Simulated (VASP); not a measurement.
# AlN: single point with PBE+D3(BJ)

AlN, a slab with vacuum:

```
Al N
1.0
     3.12108    0.00000    0.00000
    -1.56054    2.70294    0.00000
     0.00000    0.00000   17.50000
Al N
2 2
Cartesian
  0.0000 1.8020 4.5000
  3.1211 0.0000 8.8000
  1.5605 0.9010 4.5000
  1.5605 0.9010 8.8000
```

This cell differs from its parent crystal: layers slid over each other.

```yaml
Program: VASP 6.6.1
Task: single point
Functional: PBE
Dispersion: D3(BJ)
Potentials_or_basis: VASP PAW PBE potentials, release 64 (Al, N)
Cutoff: 520 eV
k_mesh: 9 × 9 × 1
Occupations: gaussian, width 0.05 eV
Spin: no spin polarisation
Dipole_correction: yes
Further_INCAR_settings: ALGO = Normal; EDIFF = 1e-06; NBANDS = 16; NELMDL = -8
```

The largest force is 0.068 eV/Å and the band gap on the k mesh is 2.43 eV (least direct gap 3.24 eV). The dispersion energy per atom is -0.118 eV.

Forces in eV/Å, atoms in the order of the input:
```
Al   0.000  0.000  0.068
Al   0.000  0.000 -0.068
N    0.000  0.000 -0.007
N    0.000  0.000  0.007
```

Levels at points of the mesh, in eV from the valence-band top:
```csv
k point,band 5,band 6,band 7,band 8,band 9,band 10,band 11,band 12
"(0.00, 0.00, 0.00)",-0.81,-0.81,-0.80,-0.80,2.43,3.57,4.88,5.80
```

It took 33 s on 1 thread of Intel(R) Xeon(R) Processor (Emerald Rapids), with other jobs on the host, peak memory 0.27 GiB.

Caveat: the cell differs from its parent crystal (layers slid over each other).
